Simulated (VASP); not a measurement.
## CsBr: single point with PBE

Crystal: CsBr.

```
Cs Br
1.0
     0.00000    3.64472    3.64472
     3.64472    0.00000    3.64472
     3.64472    3.64472    0.00000
Cs Br
1 1
Direct
  0.00000 0.00000 0.00000
  0.50000 0.50000 0.50000
```

This cell differs from its parent crystal: Cl replaced by Br, lengths x 1.031, strained.

| Item | Value |
| --- | --- |
| Program | VASP 6.6.1 |
| Task | single point |
| Functional | PBE |
| Potentials or basis | VASP PAW PBE potentials, release 64 (Cs_sv, Br) |
| Cutoff | 500 eV |
| k mesh | 6 × 6 × 6 |
| Occupations | gaussian, width 0.02 eV |
| Spin | no spin polarisation |

```
Pressure               : 0.5 GPa
Band gap on the k mesh : 4.36 eV
```

Levels at points of the mesh, in eV from the valence-band top:
| k point | band 4 | band 5 | band 6 | band 7 | band 8 | band 9 | band 10 | band 11 | band 12 | band 13 |
| --- | --- | --- | --- | --- | --- | --- | --- | --- | --- | --- |
| (0.00, 0.00, 0.00) | -6.12 | -6.12 | 0.00 | 0.00 | 0.00 | 4.36 | 6.47 | 6.47 | 6.47 | 7.24 |
| (0.50, 0.00, 0.00) | -6.13 | -6.13 | -0.71 | -0.36 | -0.36 | 6.74 | 6.94 | 8.19 | 8.19 | 9.85 |
| (0.50, 0.50, 0.00) | -6.24 | -6.24 | -0.12 | -0.03 | -0.03 | 5.08 | 6.71 | 8.15 | 8.67 | 8.70 |

Run time: 52 s on 1 thread of Intel Xeon 8259CL, with other jobs on the host, peak memory 0.21 GiB.

Caveat: the cell differs from its parent crystal (Cl replaced by Br, lengths x 1.031, strained); spin-orbit coupling is left out, which moves the levels of the heavy elements.
